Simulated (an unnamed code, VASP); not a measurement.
## GaSb in VASP and in the unnamed code

```
Ga Sb
1.0
     0.00000    3.05900    3.05900
     3.05900    0.00000    3.05900
     3.05900    3.05900    0.00000
Ga Sb
1 1
Direct
  0.01226 0.01226 0.98774
  0.75000 0.75000 0.75000
```

Change from the starting cell: all Ga atoms moved +0.075 Å, as atom 1 along Cartesian [0 0 1].

Alike in both runs: task single point; functional PBE; k mesh 14 × 14 × 14; occupations gaussian, width 0.15 eV; no spin polarisation.

|  | VASP | unnamed code |
| --- | --- | --- |
| version | VASP 6.6.1 | unnamed code |
| potentials or method | VASP PAW PBE potentials, release 64 (Ga_d, Sb) | scalar-relativistic, plane waves, PAW |
| plane-wave cutoff (eV) | 500 | 420 |
| valence electrons in the cell | 18 | 28 |

|  | VASP | unnamed code | unnamed code less VASP |
| --- | --- | --- | --- |
| gap on the k mesh at the Fermi level (eV) | 0.09 | 0.09 | 0.000 |
| least direct gap on the mesh (eV) | 0.16 | 0.16 | -0.003 |
| pressure (GPa) | 2.5 | 2.4 | -0.07 |
| traceless stress, the component that is largest in VASP (GPa) | -1.62 | -1.60 | +0.019 |
| rms of the force components (eV/Å) | 0.352 | 0.348 | -0.0038 |

Atom by atom the forces differ by 0.004 eV/Å (rms over components). VASP's potentials hold 18 valence electrons a cell and the unnamed code's 28, so a difference there can come from the potentials and not from the codes.

Neither program's run includes spin-orbit coupling.

Cost of the runs:

|  | VASP | unnamed code |
| --- | --- | --- |
| wall time | not given | 12 s |
| run on | 1 core | 1 thread |
| processor | virtual AMD Turin | AMD EPYC 9R45 (Zen 5) |
| launch command | `mpirun -np 1 vasp_std > vasp.out` | `dft run input.yaml --threads 1 --pin off --max-ram 2560MiB --backend cpu --events-out ev --progress --plain --runs-dir out` |

Each run was timed once on a shared host, so it is rough. A time includes anything else that the run computed. The unnamed code was a development build.
